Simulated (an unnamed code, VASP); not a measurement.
# Two plane-wave programs on Ti4C

The input INCAR:

```
PREC = Accurate ; ENCUT = 600
EDIFF = 1E-6 ; ISMEAR = 0
SIGMA = 0.1 ; LREAL = F
LASPH = T ; NELM = 100
ALGO = Normal ; ISIF = 3
LWAVE = F ; LCHARG = F
GGA = PE ; IBRION = 2
NSW = 90 ; EDIFFG = -0.04
```

Contents of KPOINTS:

```
Automatic mesh
0
Gamma
  4 4 4
```

Contents of POSCAR:

```
Ti4C
1.0
    0.0000000000      3.3828743800      3.3828743800
    3.3828743800      0.0000000000      3.3828743800
    3.3828743800      3.3828743800      0.0000000000
Ti C
4 1
Direct
    0.6161484300      0.6161484300      0.6161484300
    0.6161484300      0.6161484300      0.1515547000
    0.6161484300      0.1515547000      0.6161484300
    0.1515547000      0.6161484300      0.6161484300
    0.7500000000      0.7500000000      0.7500000000
```

Input for the unnamed code:

```yaml
crystal:
  lattice:
    - [0.0, 3.38287438, 3.38287438]
    - [3.38287438, 0.0, 3.38287438]
    - [3.38287438, 3.38287438, 0.0]
  atoms:
    - { symbol: Ti, position: [0.61614843, 0.61614843, 0.61614843] }
    - { symbol: Ti, position: [0.61614843, 0.61614843, 0.1515547] }
    - { symbol: Ti, position: [0.61614843, 0.1515547, 0.61614843] }
    - { symbol: Ti, position: [0.1515547, 0.61614843, 0.61614843] }
    - { symbol: C, position: [0.75, 0.75, 0.75] }
basis:
  ecutwfc: 420
kpoints:
  mp_grid: { grid: [4, 4, 4] }
hamiltonian:
  xc: pbe
scf:
  occupations: { method: gaussian, width: 0.1 }
  lower_state_search: "off"
output:
  forces: true
  stress: true
  eigenvalues: true
relax:
  adjacent_minimum: "off"
  f_tol: 0.04
  max_steps: 70
  cell: { stress_tol: 0.4 }
```

Alike in both runs: task relaxation of cell and atoms; functional PBE; k mesh 4 × 4 × 4; occupations gaussian, width 0.1 eV; no spin polarisation.

|  | VASP | unnamed code |
| --- | --- | --- |
| version | VASP 6.6.1 | unnamed code |
| potentials or method | VASP PAW PBE potentials, release 64 (Ti_sv, C), cutoff 600 eV | scalar-relativistic, plane waves, PAW |
| valence electrons in the cell | 52 | 52 |

|  | VASP | unnamed code | unnamed code less VASP |
| --- | --- | --- | --- |
| gap on the k mesh at the Fermi level, each at its own relaxed structure (eV) | none | none | - |
| relaxed volume (Å³/atom) | 29.90 | 30.35 | +0.454 |
| relaxed cell length with the largest relative difference (Å) | 5.957 | 5.987 | +0.0300 |

A gap of «none» marks a metal or a gap that the smearing closes.

The k mesh is coarse, so the values compare programs but aren't converged. Noted on VASP's run: the volume moved by over 15 %.

Time and hardware:

- unnamed code: 43 s of wall time on 1 thread of an Intel Xeon at 2.7 GHz, started by `dft run input.yaml --threads 1 --pin off --max-ram 2560MiB --backend cpu --events-out ev --progress --plain --runs-dir out`.

Each time is that of a single run on a shared host, so it is rough. The unnamed code's time covers its whole relaxation, of 12 steps. The unnamed code was a development build. These times show the scale of the cost.
